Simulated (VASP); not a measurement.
Here is a VASP 6.6.1 calculation.

Contents of POSCAR:

```
Ni
1.0
    0.0000000000      1.7330608651      1.7330608651
    1.7330608651      0.0000000000      1.7330608651
    1.7330608651      1.7330608651      0.0000000000
Ni
1
Direct
    0.0000000000      0.0000000000      0.0000000000
```

INCAR.step1

```
SYSTEM = Ni
PREC = Accurate
ENCUT = 520
ISMEAR = -1
SIGMA = 0.1
LREAL = .False.
LASPH = .True.
NELM = 60
NBANDS = 11
GGA = PE
ALGO = Normal
EDIFF = 1E-4
LWAVE = .True.
LCHARG = .False.
```

The input INCAR.step2:

```
SYSTEM = Ni
PREC = Accurate
ENCUT = 520
EDIFF = 1E-6
ISMEAR = -1
SIGMA = 0.1
LREAL = .False.
LASPH = .True.
NELM = 60
ALGO = Normal
ISIF = 2
LWAVE = .False.
LCHARG = .False.
METAGGA = R2SCAN
LMIXTAU = .True.
NBANDS = 11
ISTART = 1
```

Contents of KPOINTS:

```
regular mesh
0
Gamma
  2 2 2
  0 0 0
```

Potentials or basis: VASP PAW PBE potentials, release 64 (Ni).

Command:

```console
$ cat potpaw_PBE.64/Ni/POTCAR > POTCAR
$ cp INCAR.step1 INCAR
$ mpirun -np 1 vasp_std > vasp.out
$ cp INCAR.step2 INCAR
$ mpirun -np 1 vasp_std > vasp.out
```

Q: Predict the band gap on the k mesh.

A: Zero (band 5 reaches 9.66 eV, above the bottom of band 6 at 8.51 eV).

Q: Estimate the pressure.

A: 38.8 GPa.

Caveat: the k points lie up to 1.57 Å⁻¹ apart; the PAW data sets were made with another functional, which shifts forces and pressure a little; the run has no spin polarisation. Spin polarisation is off, so any magnetic state and its effect on volume and gap are missing.

Timing: the r2SCAN single point behind this took 5.4 s (wall time) on one MPI rank of Intel Xeon 6975P-C (Granite Rapids). The host was shared with other jobs.
